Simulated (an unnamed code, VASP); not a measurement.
Al2O3 in VASP and in the unnamed code

```
Al O
1.0
    -4.75914    0.00000    0.00000
    -2.37957   -4.12154    0.00000
    -4.75914   -1.37385    8.66327
Al O
8 12
Direct
  0.89688 0.07404 0.35432
  0.14688 0.57404 0.85432
  0.15167 0.17596 0.04858
  0.40167 0.67596 0.54858
  0.27667 0.42596 0.29858
  0.52667 0.92596 0.79858
  0.02188 0.32404 0.60432
  0.77188 0.82404 0.10432
  0.96789 0.62500 0.70145
  0.71789 0.12500 0.20145
  0.58066 0.31861 0.70145
  0.33066 0.81861 0.20145
  0.27427 0.93139 0.70145
  0.02428 0.43139 0.20145
  0.70566 0.87500 0.95145
  0.45566 0.37500 0.45145
  0.09289 0.18139 0.95145
  0.84289 0.68139 0.45145
  0.39927 0.56861 0.95145
  0.14927 0.06861 0.45145
```

Alike in both runs: task single point; functional r2SCAN; k mesh 6 × 6 × 3; occupations gaussian, width 0.05 eV; no spin polarisation.

```csv
,VASP,unnamed code
version,VASP 6.6.1,unnamed code
potentials or method,"VASP PAW PBE potentials, release 64 (Al, O), cutoff 660 eV","scalar-relativistic, plane waves, PAW"
valence electrons in the cell,96,96
```

The unnamed code gave:

```
gap on the k mesh at the Fermi level (eV) : 4.81
least direct gap on the mesh (eV)         : 4.81
rms of the force components (eV/Å)        : 18.007
```

Question: Estimate VASP's values.

Answer: gap on the k mesh at the Fermi level (eV): 4.81; least direct gap on the mesh (eV): 4.81; rms of the force components (eV/Å): 14.329.

VASP's potentials were made for PBE, not for r2SCAN. Atom by atom the forces differ by 3.700 eV/Å (rms over components).

How long it took:

- unnamed code: 27 s of wall time on 2 threads of an Intel Xeon 6975P-C (Granite Rapids), started by `dft run input.yaml --threads 2 --pin off --max-ram 5120MiB --backend cpu --events-out ev --progress --plain --runs-dir out`.

Each time is that of a single run on a host shared with other jobs, which can slow it. A time includes anything else that the run computed. The unnamed code was a development build. These times show the scale of the cost.
